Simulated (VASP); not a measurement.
Write the native input for VASP 6.6.1 that does the following.

```yaml
Task: single point
Functional: PBE
Potentials_or_basis: VASP PAW PBE potentials, release 64 (Co, O)
Cutoff: 520 eV
k_mesh: 16 × 16 × 16
Occupations: gaussian, width 0.05 eV
Spin: no spin polarisation
Hubbard_terms: Co d U = 4.0 eV
Dipole_correction: no
Further_INCAR_settings: ALGO = Normal; EDIFF = 1e-07; NBANDS = 14
```

The structure of CoO lies in POSCAR:

```
CoO
1.0
    2.6161540276      0.0000000000      0.0000000000
    0.0000000000      2.6161540276      0.0000000000
    0.0000000000      0.0000000000      2.6161540276
Co O
1 1
Direct
    0.0000000000      0.0000000000      0.0000000000
    0.5000000000      0.5000000000      0.5000000000
```

These files were run (other wordings do the same):

INCAR

```
ALGO     = Normal         # electronic algorithm
EDIFF    = 1E-7           # SCF threshold, eV
ENCUT    = 520            # plane-wave cutoff, eV
GGA      = PE             # functional
ISIF     = 2              # what is computed and relaxed
ISMEAR   = 0              # smearing method
LASPH    = True           # aspherical terms in the spheres
LCHARG   = True           # write CHGCAR
LDAU     = True           # DFT+U
LDAUJ    = 0 0          
LDAUL    = 2 -1           # shell
LDAUPRINT= 1            
LDAUTYPE = 2            
LDAUU    = 4 0            # U, eV
LELF     = True           # ELF
LMAXMIX  = 4              # l up to which the mixer works
LREAL    = False          # projectors in reciprocal space
LVHAR    = True         
LWAVE    = False          # write WAVECAR
NBANDS   = 14             # bands
NELM     = 150            # most SCF steps
PREC     = Accurate       # precision mode
SIGMA    = 0.05           # smearing width, eV
```

KPOINTS

```
k-points
0
Gamma
  16 16 16
```

Potentials or basis: VASP PAW PBE potentials, release 64 (Co, O).

Launch:

```console
$ cat potpaw_PBE.64/Co/POTCAR potpaw_PBE.64/O/POTCAR > POTCAR
$ mpirun -np 1 vasp_std > vasp.out
```

Results of the run:

```json
{
 "Pressure": "-15.8 GPa",
 "Band gap on the k mesh": "zero (an odd number of electrons rules out a gap without spin polarisation)"
}
```

Caveat: the cell stands under tension; an odd number of electrons without spin polarisation forces a metal; a magnetic or distorted state may lie lower; the run has no spin polarisation; U without spin polarisation on a metal has little footing.

Wall time 22 s on 1 thread of AMD EPYC 9R45 96-Core Processor (Zen 5), with other jobs on the host, peak memory 0.13 GiB.
